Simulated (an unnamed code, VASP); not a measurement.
**Mg in VASP and in the unnamed code**

```
Mg
1.0
     3.20927   -0.01605   -0.01605
    -1.61853    2.78733   -0.00587
    -0.02605   -0.02605    5.21033
Mg
2
Cartesian
  -0.0158 1.8464 1.2933
  1.5805 0.8989 3.8951
```

Change from the starting cell: equal xy, yz and zx shear strains of -1 %.

Alike in both runs: task single point; functional LDA; k mesh 12 × 12 × 7; occupations fermi-dirac, width 0.05 eV; no spin polarisation.

|  | VASP | unnamed code |
| --- | --- | --- |
| version | VASP 6.6.1 | unnamed code |
| potentials or method | VASP PAW LDA potentials, release 64 (Mg), cutoff 520 eV | all-electron LAPW, scalar-relativistic |

```csv
,VASP,unnamed code,unnamed code less VASP
pressure (GPa),-2.8,-2.5,+0.34
"traceless stress, the component that is largest in VASP (GPa)",-0.53,-0.53,0.000
rms of the force components (eV/Å),0.004,0.004,0.0000
```

LDA's correlation is that of Perdew and Zunger in VASP and of Perdew and Wang (1992) in the unnamed code. Atom by atom the forces differ by 0.000 eV/Å (rms over components). The unnamed code ran all-electron here, and VASP with PAW potentials.

Run times:

- unnamed code: 21 s of wall time on 1 thread of an Arm Neoverse V2, started by `dft run input.yaml --threads 1 --pin off --max-ram 3072MiB --backend cpu --events-out ev --progress --plain --runs-dir out`.

Each time is that of a single run on a host shared with other jobs, which can slow it. A run may also have computed things that aren't shown. The unnamed code was a development build.
